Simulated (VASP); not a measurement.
# Er2O (P-3m1) in VASP: notebook

Runs on Er2O. Level: PBE. Tasks: single point, relaxation of cell and atoms.

Everything below comes from runs of VASP 6.6.1. Logs are shortened: lines on timing, memory, paths and dates and some standing lists are left out, and cuts for length are marked.

## (1) The cell of the first run

The structure is trigonal, space group P-3m1 (No. 164). The conventional cell has a = 3.377 Å, b = 3.377 Å, c = 5.504 Å, α = 90.00°, β = 90.00°, γ = 120.00°. Er (site symmetry 3m) has 3 O at 2.33 Å and 12 Er at 3.22 to 3.53 Å within 3.6 Å. Within 3.1 Å of O (site symmetry -3m) lie 6 Er at 2.33 Å.

The cell was built from a structure type or drawn by symmetry, and may not be a known phase.

## (2) Single point, PBE

Contents of INCAR:

```
PREC = Accurate
ENCUT = 600
EDIFF = 1E-6
ISMEAR = 0
SIGMA = 0.1
LREAL = F
LASPH = T
NELM = 200
ALGO = Normal
ISIF = 2
LWAVE = F
LCHARG = F
GGA = PE
NBANDS = 19
GGA_COMPAT = F
LMAXMIX = 6
```

Contents of KPOINTS:

```
Automatic mesh
0
Gamma
  6 6 4
```

Contents of POSCAR:

```
Er2O
1.0
    3.3765408600      0.0000000000      0.0000000000
   -1.6882704300      2.9241701600      0.0000000000
    0.0000000000      0.0000000000      5.5036423600
Er O
2 1
Direct
    0.3333333300      0.6666666700      0.2330000000
    0.6666666700      0.3333333300      0.7670000000
    0.0000000000      0.0000000000      0.0000000000
```

Potentials or basis: VASP PAW PBE potentials, release 64 (Er_3, O), 4f in core.

Command:

```sh
cat potpaw_PBE.64/Er_3/POTCAR potpaw_PBE.64/O/POTCAR > POTCAR
mpirun -np 1 vasp_std > vasp.out
```

OUTCAR:

```text
PREC = Accurate
   ENCUT = 600
   EDIFF = 1E-6
   ISMEAR = 0
   LREAL = F
   LASPH = T
   NELM = 200
   ISIF = 2
   GGA = PE

 ion  position               nearest neighbor table
   1  0.333  0.667  0.233-   3 2.33   3 2.33   3 2.33   2 3.22   2 3.22   2 3.22   2 3.53   2 3.53
                             2 3.53
   2  0.667  0.333  0.767-   3 2.33   3 2.33   3 2.33   1 3.22   1 3.22   1 3.22   1 3.53   1 3.53
                             1 3.53
   3  0.000  0.000  0.000-   1 2.33   2 2.33   1 2.33   2 2.33   2 2.33   1 2.33

  LATTYP: Found a hexagonal cell.
 ALAT       =     3.3765408600
 C/A-ratio  =     1.6299646852

  Lattice vectors:

 A1 = (   3.3765408600,   0.0000000000,   0.0000000000)
 A2 = (  -1.6882704300,   2.9241701600,   0.0000000000)
 A3 = (   0.0000000000,   0.0000000000,   5.5036423600)

Analysis of symmetry for initial positions (statically):
=====================================================================
 Subroutine PRICEL returns:
 Original cell was already a primitive cell.

 Routine SETGRP: Setting up the symmetry group for a
 hexagonal supercell.

 Subroutine GETGRP returns: Found 12 space group operations
 (whereof 12 operations were pure point group operations)
 out of a pool of 24 trial point group operations.

The static configuration has the point symmetry D_3d.

Analysis of symmetry for dynamics (positions and initial velocities):
=====================================================================
 Subroutine PRICEL returns:
 Original cell was already a primitive cell.

 Routine SETGRP: Setting up the symmetry group for a
 hexagonal supercell.

 Subroutine GETGRP returns: Found 12 space group operations
 (whereof 12 operations were pure point group operations)
 out of a pool of 24 trial point group operations.

The dynamic configuration has the point symmetry D_3d.

 Subroutine INISYM returns: Found 12 space group operations
 (whereof 12 operations are pure point group operations),
 and found     1 'primitive' translations

----------------------------------------------------------------------------------------

                                     Primitive cell

  volume of cell :      54.3407

  direct lattice vectors                    reciprocal lattice vectors
     3.376540860  0.000000000  0.000000000     0.296161084  0.170988681  0.000000000
    -1.688270430  2.924170160  0.000000000     0.000000000  0.341977363  0.000000000
     0.000000000  0.000000000  5.503642360     0.000000000  0.000000000  0.181697853

  length of vectors
     3.376540860  3.376540859  5.503642360     0.341977363  0.341977363  0.181697853

  position of ions in fractional coordinates (direct lattice)
     0.333333330  0.666666670  0.233000000
     0.666666670  0.333333330  0.767000000
     0.000000000  0.000000000  0.000000000

  ion indices of the primitive-cell ions
   primitive index   ion index
                 1           1
                 2           2
                 3           3

----------------------------------------------------------------------------------------

 KPOINTS: Automatic mesh

Automatic generation of k-mesh.
 Grid dimensions read from file:
 generate k-points for:    6    6    4

 Generating k-lattice:

  Cartesian coordinates                     Fractional coordinates (reciprocal lattice)
     0.049360181  0.028498114  0.000000000     0.166666667 -0.000000000  0.000000000
     0.000000000  0.056996227  0.000000000     0.000000000  0.166666667  0.000000000
     0.000000000  0.000000000  0.045424463     0.000000000  0.000000000  0.250000000

  Length of vectors
     0.056996227  0.056996227  0.045424463

  Shift w.r.t. Gamma in fractional coordinates (k-lattice)
     0.000000000  0.000000000  0.000000000

 Subroutine IBZKPT returns following result:
 ===========================================

 Found     24 irreducible k-points:

 Following reciprocal coordinates:
            Coordinates               Weight
  0.000000  0.000000  0.000000      1.000000
  0.166667  0.000000  0.000000      6.000000
  0.333333  0.000000  0.000000      6.000000
  0.500000  0.000000  0.000000      3.000000
  0.166667  0.166667  0.000000      6.000000
  0.333333  0.166667  0.000000     12.000000
[... 16 lines left out ...]
  0.333333  0.166667  0.500000     12.000000
  0.333333  0.333333  0.500000      2.000000
   k-points           NKPTS =     24   k-points in BZ     NKDIM =     24   number of bands    NBANDS=     19
   number of dos      NEDOS =    301   number of ions     NIONS =      3
   total plane-waves  NPLWV =  37632
   dimension x,y,z NGX =    28 NGY =   28 NGZ =   48
   dimension x,y,z NGXF=    56 NGYF=   56 NGZF=   96
   ions per type =               2   1
   NGX,Y,Z   is equivalent  to a cutoff of  13.79, 13.79, 14.50 a.u.
   NGXF,Y,Z  is equivalent  to a cutoff of  27.57, 27.57, 29.00 a.u.
 SYSTEM =  unknown system
   PREC   = accura    normal or accurate (medium, high low for compatibility)
   ISTART =      0    job   : 0-new  1-cont  2-samecut
   ICHARG =      2    charge: 1-file 2-atom 10-const
   ISPIN  =      1    spin polarized calculation?
   LNONCOLLINEAR =      F non collinear calculations
   LSORBIT =      F    spin-orbit coupling
   LASPH  =      T    aspherical Exc in radial PAW
   ENCUT  =  600.0 eV  44.10 Ry    6.64 a.u.   6.74  6.74 10.99*2*pi/ulx,y,z
   NELM   =    200;   NELMIN=  2; NELMDL= -5     # of ELM steps
   EDIFF  = 0.1E-05   stopping-criterion for ELM
   LREAL  =      F    real-space projection
   EDIFFG = 0.1E-04   stopping-criterion for IOM
   NSW    =      0    number of steps for IOM
   IBRION =     -1    ionic relax: 0-MD 1-quasi-New 2-CG
   NFREE  =      0    steps in history (QN), initial steepest desc. (CG)
   ISIF   =      2    stress and relaxation
   ISYM   =      2    0-nonsym 1-usesym 2-fastsym
   POTIM  = 0.5000    time-step for ionic-motion
   TEBEG  =    0.0;   TEEND  =   0.0 temperature during run
   PSTRESS=    0.0 pullay stress
   NELECT =      24.0000    total number of electrons
   NUPDOWN=      -1.0000    fix difference up-down
   EMIN   =  10.00;   EMAX   =-10.00  energy-range for DOS
   EFERMI =   0.00;   METHOD = LEGACY
   ISMEAR =     0;   SIGMA  =   0.10  broadening in eV -4-tet -1-fermi 0-gaus
   EFERMI_NEDOS =   21; number of points for ismear=-14 and -15
   IALGO  =     38    algorithm
   IMIX   =      4    mixing-type and parameters
     AMIX     =   0.40;   BMIX     =  1.00
     AMIX_MAG =   1.60;   BMIX_MAG =  1.00
  volume/ion in A,a.u.               =      18.11       122.24
  Fermi-wavevector in a.u.,A,eV,Ry     =   1.246724  2.355967 21.147815  1.554321
  Thomas-Fermi vector in A             =   2.380888
   LORBIT       =      0    0 simple, 1 ext, 2 COOP (PROOUT), +10 PAW based schemes
   GGA     = PE    functional components
   LHFCALC =     F    Hartree Fock is set to
   AEXX    =    0.0000 exact exchange contribution
   IVDW    =     0    specifies the selected vdW correction
   LEPSILON=     F    determine dielectric tensor
   LRPA    =     F    only Hartree local field effects (RPA)
 non-spin polarized calculation
 Gauss-broadening in eV      SIGMA  =   0.10
  energy-cutoff  :      600.00
  volume of cell :       54.34
 maximum number of plane-waves:      1834
 NGX is ok and might be reduce to    28
   NGX = 13   NGY = 13   NGZ = 21

 number of electron      23.9999996 magnetization

 Free energy of the ion-electron system (eV)
  ---------------------------------------------------
  ext. energy  EPLUGINS =         0.00000000
  ---------------------------------------------------
  free energy    TOTEN  =       -19.23126485 eV

  energy without entropy =      -19.21201166  energy(sigma->0) =      -19.22163826

 E-fermi :   4.6165     XC(G=0): -11.0493

 val. band max:        4.5865007540   @ k =   0.3333   0.1667   0.0000
 cond. band min:       4.6472206125   @ k =   0.5000   0.0000   0.2500
 fundamental gap:      0.0607198585
 Fermi energy:         4.6165432347

 k-point     1 :       0.0000    0.0000    0.0000
  band No.  band energies     occupation
      1     -20.7136      2.00000
      2     -19.4570      2.00000
      3     -19.4570      2.00000
      4     -19.3432      2.00000
      5     -19.3417      2.00000
      6     -19.3417      2.00000
[... 11 lines left out ...]
     18       8.4126      0.00000
     19       8.4925      0.00000

 k-point     2 :       0.1667    0.0000    0.0000
  band No.  band energies     occupation
      1     -20.6276      2.00000
      2     -19.6970      2.00000
      3     -19.5431      2.00000
      4     -19.5312      2.00000
      5     -19.3648      2.00000
      6     -19.3550      2.00000
[... 11 lines left out ...]
     18       9.0786      0.00000
     19       9.6168      0.00000

 k-point     3 :       0.3333    0.0000    0.0000
  band No.  band energies     occupation
      1     -20.5568      2.00000
      2     -20.0611      2.00000
      3     -19.8150      2.00000
      4     -19.6573      2.00000
      5     -19.4521      2.00000
      6     -19.4011      2.00000
[... 11 lines left out ...]
     18       9.9394      0.00000
     19      10.7748      0.00000

 k-point     4 :       0.5000    0.0000    0.0000
  band No.  band energies     occupation
      1     -20.6577      2.00000
      2     -20.1426      2.00000
      3     -19.8292      2.00000
      4     -19.7152      2.00000
      5     -19.5418      2.00000
      6     -19.4280      2.00000
[... 407 lines left out ...]
     18      10.0010      0.00000
     19      10.7492      0.00000

 k-point    23 :       0.3333    0.1667    0.5000
  band No.  band energies     occupation
      1     -20.5991      2.00000
      2     -20.1888      2.00000
      3     -19.8654      2.00000
      4     -19.6933      2.00000
      5     -19.5146      2.00000
      6     -19.4723      2.00000
[... 11 lines left out ...]
     18      10.3065      0.00000
     19      11.5927      0.00000

 k-point    24 :       0.3333    0.3333    0.5000
  band No.  band energies     occupation
      1     -20.4654      2.00000
      2     -20.1410      2.00000
      3     -20.1410      2.00000
      4     -19.8415      2.00000
      5     -19.4819      2.00000
      6     -19.4819      2.00000
[... 11 lines left out ...]
     18      11.1144      0.00000
     19      11.1469      0.00000

------------------------ aborting loop because EDIFF is reached ----------------------------------------

  FORCE on cell =-STRESS in cart. coord.  units (eV):
  Direction    XX          YY          ZZ          XY          YZ          ZX
  --------------------------------------------------------------------------------------
  -------------------------------------------------------------------------------------
  Total        3.5096526      3.5096526      3.3167678      0.0000000      0.0000000      0.0000000
  in kB      103.4784375    103.4784374     97.7914299      0.0000000      0.0000000      0.0000000
  external PRESSURE =     101.5827683 kB  Pullay stress =       0.0000000 kB

 VOLUME and BASIS-vectors are now :
 -----------------------------------------------------------------------------
  energy-cutoff  :      600.00
  volume of cell :       54.34
      direct lattice vectors                 reciprocal lattice vectors
     3.376540860  0.000000000  0.000000000     0.296161084  0.170988681  0.000000000
    -1.688270430  2.924170160  0.000000000     0.000000000  0.341977363  0.000000000
     0.000000000  0.000000000  5.503642360     0.000000000  0.000000000  0.181697853

 POSITION                                       TOTAL-FORCE (eV/Angst)
 -----------------------------------------------------------------------------------
     -0.00000      1.94945      1.28235        -0.000000      0.000000      0.691041
      1.68827      0.97472      4.22129         0.000000     -0.000000     -0.691041
      0.00000      0.00000      0.00000        -0.000000      0.000000      0.000000
 -----------------------------------------------------------------------------------
    total drift:                               -0.000000      0.000000      0.000000

  FREE ENERGIE OF THE ION-ELECTRON SYSTEM (eV)
  ---------------------------------------------------
  free  energy   TOTEN  =       -19.2312648506 eV

  energy  without entropy=      -19.2120116640  energy(sigma->0) =      -19.22163826
```

It took 16 s on 1 thread of Intel Xeon 6975P-C (Granite Rapids), shared host; peak memory 0.2 GiB.

Results:

```yaml
Free_energy: -19.2313 eV
Pressure: 10.2 GPa
Largest_force: 0.691 eV/Å
Band_gap_on_the_k_mesh: zero (bands 12 and 13 overlap by 0.89 eV)
```

Forces in eV/Å, atoms in the order of the input:
```
Er   0.000  0.000  0.691
Er   0.000  0.000 -0.691
O    0.000  0.000  0.000
```

Stress tensor (GPa, compression positive):
```
10.35  0.00  0.00
 0.00 10.35  0.00
 0.00  0.00  9.78
```

Caveat: the cell stands under pressure; spin-orbit coupling is left out, which moves the levels of the heavy elements; the 4f electrons are frozen in the core, so they carry no moment and show no levels; the run has no spin polarisation.

## (3) Single point, PBE

This run uses another cell than the first one, of 19.60 Å³/atom.

Contents of INCAR:

```
PREC = Accurate
ENCUT = 600
EDIFF = 1E-6
ISMEAR = 0
SIGMA = 0.1
LREAL = False
LASPH = True
NELM = 200
ALGO = Normal
ISIF = 2
LWAVE = False
LCHARG = True
GGA = PE
LELF = True
LVHAR = True
NBANDS = 19
GGA_COMPAT = False
LMAXMIX = 6
```

Contents of KPOINTS:

```
regular mesh
0
Gamma
  6 6 4
```

Contents of POSCAR:

```
Er2O
1.0
    3.4662897914      0.0000000000      0.0000000000
   -1.7331448957      3.0018950163      0.0000000000
    0.0000000000      0.0000000000      5.6496786384
Er O
2 1
Direct
    0.3333333333      0.6666666667      0.2380879528
    0.6666666667      0.3333333333      0.7619120472
    0.0000000000      0.0000000000      0.0000000000
```

Potentials or basis: VASP PAW PBE potentials, release 64 (Er_3, O), 4f in core.

Command:

```sh
cat potpaw_PBE.64/Er_3/POTCAR potpaw_PBE.64/O/POTCAR > POTCAR
mpirun -np 1 vasp_std > vasp.out
```

Run time: 18 s. Hardware: 1 thread of Intel Xeon 6975P-C (Granite Rapids), shared host; peak memory 0.2 GiB.

Results (log left out):

```yaml
Free_energy: -19.3981 eV
Pressure: 0.8 GPa
Largest_force: 0.040 eV/Å
Band_gap_on_the_k_mesh: zero (bands 12 and 13 overlap by 0.76 eV)
```

Forces on the atoms (eV/Å):
```
Er   0.000  0.000  0.040
Er   0.000  0.000 -0.040
O    0.000  0.000  0.000
```

Stress tensor (GPa, compression positive):
```
0.78 0.00 0.00
0.00 0.78 0.00
0.00 0.00 0.87
```

Levels at points of the mesh, in eV from the Fermi level:
| k point | band 8 | band 9 | band 10 | band 11 | band 12 | band 13 | band 14 | band 15 | band 16 | band 17 |
| --- | --- | --- | --- | --- | --- | --- | --- | --- | --- | --- |
| (0.00, 0.00, 0.00) | -6.32 | -5.36 | -5.36 | -3.69 | 0.52 | 1.92 | 2.41 | 2.41 | 3.34 | 3.34 |
| (0.50, 0.00, 0.00) | -6.35 | -5.39 | -5.35 | -1.34 | -0.20 | -0.03 | 2.81 | 3.52 | 3.87 | 4.67 |
| (0.00, 0.00, 0.50) | -6.57 | -5.39 | -5.39 | -1.81 | -1.13 | 1.84 | 1.84 | 1.97 | 2.04 | 4.13 |
| (0.50, 0.00, 0.50) | -6.35 | -5.38 | -5.34 | -0.66 | -0.23 | -0.10 | 1.18 | 3.67 | 4.28 | 5.08 |

Caveat: spin-orbit coupling is left out, which moves the levels of the heavy elements; the 4f electrons are frozen in the core, so they carry no moment and show no levels; the run has no spin polarisation.

## (4) Relaxation of cell and atoms, PBE

Contents of INCAR:

```
ALGO     = Normal         # electronic algorithm
EDIFF    = 1E-7           # SCF threshold, eV
EDIFFG   = -0.04          # ionic threshold
ENCUT    = 600            # plane-wave cutoff, eV
GGA      = PE             # functional
GGA_COMPAT= False        
IBRION   = 2              # ionic algorithm
ISIF     = 3              # what is computed and relaxed
ISMEAR   = 0              # smearing method
LASPH    = True           # aspherical terms in the spheres
LCHARG   = False          # write CHGCAR
LMAXMIX  = 6              # l up to which the mixer works
LREAL    = False          # projectors in reciprocal space
LWAVE    = False          # write WAVECAR
NELM     = 200            # most SCF steps
NELMIN   = 4            
NSW      = 90             # ionic steps
PREC     = Accurate       # precision mode
SIGMA    = 0.1            # smearing width, eV
```

Contents of KPOINTS:

```
k-points
0
Gamma
  6 6 4
```

Contents of POSCAR:

```
Er2O
1.0
    3.3765408600      0.0000000000      0.0000000000
   -1.6882704300      2.9241701600      0.0000000000
    0.0000000000      0.0000000000      5.5036423600
Er O
2 1
Direct
    0.3333333300      0.6666666700      0.2330000000
    0.6666666700      0.3333333300      0.7670000000
    0.0000000000      0.0000000000      0.0000000000
```

Command:

```sh
cat potpaw_PBE.64/Er_3/POTCAR potpaw_PBE.64/O/POTCAR > POTCAR
mpirun -np 1 vasp_std > vasp.out
```

It took 70 s on 1 thread of Intel Xeon 6975P-C (Granite Rapids), shared host; peak memory 0.2 GiB.

It converged, with:

```yaml
Free_energy: -19.3967 eV
Relaxed_volume: 19.74 Å³/atom
Relaxed_cell: a = 3.474 Å, b = 3.474 Å, c = 5.665 Å, α = 90.00°, β = 90.00°, γ = 120.00°
Space_group_after_relaxing_to_0.1_Å: P-3m1 (No. 164)
Energy_gained_by_relaxing: 55.2 meV/atom
Ionic_steps: 6
Pressure_after_relaxing: 0.1 GPa
Band_gap_on_the_k_mesh: zero (bands 12 and 13 overlap by 0.75 eV)
```

The path:
| step | energy change (eV) | largest force (eV/Å) | pressure (GPa) | volume (Å³) |
| --- | --- | --- | --- | --- |
| 1 | 0.0000 | 0.6913 | 10.16 | 54.34 |
| 2 | -0.0752 | 0.2526 | -5.86 | 63.89 |
| 3 | -0.1645 | 0.0842 | -0.16 | 59.55 |
| 4 | -0.1645 | 0.0945 | 0.00 | 59.44 |
| 5 | -0.1651 | 0.0603 | 0.05 | 59.36 |
| 6 | -0.1655 | 0.0002 | 0.14 | 59.22 |

Final structure:
```yaml
crystal:
  lattice:
    - [3.47439, 0.00000, 0.00000]
    - [-1.73720, 3.00891, 0.00000]
    - [0.00000, 0.00000, 5.66486]
  atoms:
    - { symbol: Er, position: [0.33333, 0.66667, 0.23838] }
    - { symbol: Er, position: [0.66667, 0.33333, 0.76162] }
    - { symbol: O, position: [0.00000, 0.00000, 0.00000] }
```

Levels at points of the mesh, in eV from the Fermi level:
| k point | band 8 | band 9 | band 10 | band 11 | band 12 | band 13 | band 14 | band 15 | band 16 |
| --- | --- | --- | --- | --- | --- | --- | --- | --- | --- |
| (0.00, 0.00, 0.00) | -6.28 | -5.32 | -5.32 | -3.70 | 0.51 | 1.91 | 2.40 | 2.40 | 3.32 |
| (0.50, 0.00, 0.00) | -6.32 | -5.35 | -5.33 | -1.32 | -0.20 | -0.04 | 2.79 | 3.50 | 3.82 |
| (0.00, 0.00, 0.50) | -6.54 | -5.35 | -5.35 | -1.81 | -1.15 | 1.84 | 1.84 | 1.96 | 2.01 |
| (0.50, 0.00, 0.50) | -6.31 | -5.35 | -5.31 | -0.66 | -0.23 | -0.10 | 1.17 | 3.65 | 4.25 |

Caveat: spin-orbit coupling is left out, which moves the levels of the heavy elements; the 4f electrons are frozen in the core, so they carry no moment and show no levels; the run has no spin polarisation. Spin polarisation is off, so any magnetic state and its effect on volume and gap are missing.

## (5) Summary

| task | cell | gap on the mesh (eV) | pressure (GPa) | largest force (eV/Å) |
| --- | --- | --- | --- | --- |
| single point | a = 3.377, b = 3.377, c = 5.504 Å, angles 90.0, 90.0, 120.0°, 3 atoms, atomic positions A | none | 10.2 | 0.69 |
| single point | a = 3.466, b = 3.466, c = 5.650 Å, angles 90.0, 90.0, 120.0°, 3 atoms, atomic positions B | none | 0.8 | 0.04 |
| relaxation of cell and atoms | relaxed from a = 3.377, b = 3.377, c = 5.504 Å, angles 90.0, 90.0, 120.0°, 3 atoms, atomic positions A | none | 0.1 | - |

Alike in all rows: level PBE; potentials or basis VASP PAW PBE potentials, release 64 (Er_3, O), 4f in core; no spin polarisation; k mesh 6 × 6 × 4; cutoff (eV) 600; smearing gaussian 0.1 eV.

Caveats: spin-orbit coupling is left out, which moves the levels of the heavy elements; the 4f electrons are frozen in the core, so they carry no moment and show no levels; the run has no spin polarisation; the cell stands under pressure (at least some runs).

Absolute energies hang on the potentials; compare differences alone.
